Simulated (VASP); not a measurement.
Na5RuSO2: relaxation of cell and atoms with PBE

Crystal: Na5RuSO2.

```
Na S Ru O
1.0
     4.59828    0.00000    0.00000
     0.00000    4.59828    0.00000
     0.00000    0.00000    8.05652
Na S Ru O
5 1 1 2
Direct
  0.00000 0.00000 0.50000
  0.00000 0.50000 0.25580
  0.50000 0.00000 0.25580
  0.00000 0.50000 0.74420
  0.50000 0.00000 0.74420
  0.50000 0.50000 0.50000
  0.00000 0.00000 0.00000
  0.00000 0.00000 0.21870
  0.00000 0.00000 0.78130
```

* Program: VASP 6.6.1
* Task: relaxation of cell and atoms
* Functional: PBE
* Potentials or basis: VASP PAW PBE potentials, release 64 (Na_pv, S, Ru_pv, O)
* Cutoff: 600 eV
* k mesh: 7 × 7 × 4
* Occupations: gaussian, width 0.0571 eV
* Spin: no spin polarisation
* Dipole correction: no
* Further INCAR settings: ALGO = Normal; EDIFF = 1e-06; IBRION = 2; EDIFFG = -0.03; NSW = 100; ISIF = 3

```
Relaxed volume                        : 20.19 Å³/atom
Relaxed cell                          : a = 4.726 Å, b = 4.726 Å, c = 8.136 Å, α = 90.00°, β = 90.00°, γ = 90.00°
Space group after relaxing (to 0.1 Å) : P4/mmm (No. 123)
Energy gained by relaxing             : 39.2 meV/atom
Ionic steps                           : 16
Pressure after relaxing               : 0.0 GPa
Largest force after relaxing          : 0.004 eV/Å
Band gap on the k mesh                : zero (an odd number of electrons rules out a gap without spin polarisation)
```

Forces on the atoms (eV/Å):
```
Na   0.000  0.000  0.000
Na   0.000  0.000  0.000
Na   0.000  0.000  0.000
Na   0.000  0.000  0.000
Na   0.000  0.000  0.000
S    0.000  0.000  0.000
Ru   0.000  0.000  0.000
O    0.000  0.000  0.004
O    0.000  0.000 -0.004
```

The path:
| step | energy change (eV) | largest force (eV/Å) | pressure (GPa) | volume (Å³) |
| --- | --- | --- | --- | --- |
| 1 | 0.0000 | 3.2201 | 4.78 | 170.35 |
| 2 | 0.3676 | 3.0335 | -3.58 | 184.52 |
| 3 | -0.2763 | 0.2310 | 0.49 | 175.25 |
| 4 | -0.2775 | 0.2203 | 0.70 | 174.98 |
| 5 | -0.2775 | 0.2227 | 0.75 | 174.89 |
| 6 | -0.3043 | 0.2020 | 0.40 | 177.13 |
| 7 | -0.3358 | 0.1497 | -0.36 | 183.03 |
| 8 | -0.3361 | 0.1442 | -0.42 | 183.63 |
| 9 | -0.3446 | 0.1048 | -0.13 | 182.49 |
| 10 | -0.3467 | 0.1163 | 0.38 | 180.89 |
| 11 | -0.3473 | 0.1069 | 0.24 | 181.38 |
| 12 | -0.3479 | 0.3432 | -0.15 | 181.46 |
| 13 | -0.3494 | 0.1422 | 0.02 | 181.42 |
| 14 | -0.3515 | 0.0920 | 0.02 | 181.51 |
| 15 | -0.3527 | 0.0489 | 0.04 | 181.77 |
| 16 | -0.3531 | 0.0043 | 0.01 | 181.69 |

Final structure:
```yaml
crystal:
  lattice:
    - [4.72566, 0.00000, 0.00000]
    - [0.00000, 4.72566, 0.00000]
    - [0.00000, 0.00000, 8.13596]
  atoms:
    - { symbol: Na, position: [0.00000, 0.00000, 0.50000] }
    - { symbol: Na, position: [0.00000, 0.50000, 0.24443] }
    - { symbol: Na, position: [0.50000, 0.00000, 0.24443] }
    - { symbol: Na, position: [0.00000, 0.50000, 0.75557] }
    - { symbol: Na, position: [0.50000, 0.00000, 0.75557] }
    - { symbol: S, position: [0.50000, 0.50000, 0.50000] }
    - { symbol: Ru, position: [0.00000, 0.00000, 0.00000] }
    - { symbol: O, position: [0.00000, 0.00000, 0.22620] }
    - { symbol: O, position: [0.00000, 0.00000, 0.77380] }
```

Levels at points of the mesh, in eV from the Fermi level:
```
           k point  band 29  band 30  band 31  band 32  band 33  band 34  band 35  band 36  band 37  band 38
(0.00, 0.00, 0.00)    -2.48    -2.03    -2.03    -1.35    -0.87     0.05     0.05     1.05     3.09     3.53
(0.00, 0.00, 0.50)    -2.09    -2.09    -2.00    -1.35    -0.87     0.09     0.09     0.97     3.12     3.33
```

Wall time 48 min on 1 thread of AMD EPYC (Zen 3) (shared host), peak memory 0.45 GiB.
